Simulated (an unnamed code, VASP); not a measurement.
ScRhC4N4: VASP beside the unnamed code

File INCAR:

```
PREC = Accurate
ENCUT = 520
EDIFF = 1E-6
ISMEAR = 0
SIGMA = 0.1
LREAL = False
LASPH = True
NELM = 150
ALGO = Normal
ISIF = 2
LWAVE = False
LCHARG = True
ISPIN = 2
MAGMOM = 0 1 0 0 0 0 0 0 0 0
LORBIT = 11
LMAXMIX = 4
GGA = PE
LELF = True
LVHAR = True
NBANDS = 46
```

The input KPOINTS:

```
regular mesh
0
Gamma
  4 4 4
```

File POSCAR:

```
ScRhC4N4
1.0
    6.0125257000      0.0000000000      0.0000000000
    0.0000000000      6.0125257000      0.0000000000
    0.0000000000      0.0000000000      6.0125257000
Sc Rh C N
1 1 4 4
Direct
    0.5000000000      0.5000000000      0.5000000000
    0.0000000000      0.0000000000      0.0000000000
    0.1840791200      0.1840791200      0.1840791200
    0.1840791200      0.8159208800      0.8159208800
    0.8159208800      0.1840791200      0.8159208800
    0.8159208800      0.8159208800      0.1840791200
    0.2964278900      0.2964278900      0.2964278900
    0.2964278900      0.7035721100      0.7035721100
    0.7035721100      0.2964278900      0.7035721100
    0.7035721100      0.7035721100      0.2964278900
```

Input for the unnamed code:

```yaml
crystal:
  lattice:
    - [6.0125257, 0.0, 0.0]
    - [0.0, 6.0125257, 0.0]
    - [0.0, 0.0, 6.0125257]
  atoms:
    - { symbol: Sc, position: [0.5, 0.5, 0.5] }
    - { symbol: Rh, position: [0.0, 0.0, 0.0], spin: 1.0 }
    - { symbol: C, position: [0.18407912, 0.18407912, 0.18407912] }
    - { symbol: C, position: [0.18407912, 0.81592088, 0.81592088] }
    - { symbol: C, position: [0.81592088, 0.18407912, 0.81592088] }
    - { symbol: C, position: [0.81592088, 0.81592088, 0.18407912] }
    - { symbol: "N", position: [0.29642789, 0.29642789, 0.29642789] }
    - { symbol: "N", position: [0.29642789, 0.70357211, 0.70357211] }
    - { symbol: "N", position: [0.70357211, 0.29642789, 0.70357211] }
    - { symbol: "N", position: [0.70357211, 0.70357211, 0.29642789] }
basis:
  ecutwfc: 420
kpoints:
  mp_grid: { grid: [4, 4, 4] }
hamiltonian:
  xc: pbe
scf:
  occupations: { method: gaussian, width: 0.1 }
  lower_state_search: "off"
output:
  forces: true
  stress: true
  eigenvalues: true
  populations: true
magnetization:
  spin_polarized: true
```

Alike in both runs: task single point; functional PBE; k mesh 4 × 4 × 4; occupations gaussian, width 0.1 eV; collinear spin.

|  | VASP | unnamed code |
| --- | --- | --- |
| version | VASP 6.6.1 | unnamed code |
| potentials or method | VASP PAW PBE potentials, release 64 (Sc_sv, Rh_pv, C, N) | scalar-relativistic, plane waves, PAW |
| plane-wave cutoff (eV) | 520 | 420 |
| valence electrons in the cell | 62 | 64 |

VASP gave:

* gap on the k mesh at the Fermi level (eV): none
* pressure (GPa): 3.1
* rms of the force components (eV/Å): 1.054
* net moment per atom (μB): 0.20
* size of the moment on the site where the two differ most (μB): 0.91

Task: What did the unnamed code give for the same quantities?

Result: gap on the k mesh at the Fermi level (eV): none; pressure (GPa): 2.7; rms of the force components (eV/Å): 0.887; net moment per atom (μB): 0.20; size of the moment on the site where the two differ most (μB): 0.63.

Site moments also hang on the region over which each program counts them. Atom by atom the forces differ by 0.190 eV/Å (rms over components). A gap of «none» marks a metal or a gap that the smearing closes. VASP's potentials hold 62 valence electrons a cell and the unnamed code's 64, so a difference there can come from the potentials and not from the codes.

Noted on VASP's run: the standard files for N, O and F lose accuracy on very short bonds.

Run times:

- unnamed code: 21 s of wall time on 1 thread of an AMD EPYC 7B13 (Zen 3), started by `dft run input.yaml --threads 1 --pin off --max-ram 2560MiB --backend cpu --events-out ev --progress --plain --runs-dir out`.

Each time is that of a single run on a shared host, so it is rough. A run may also have computed things that aren't shown. The unnamed code was a development build.
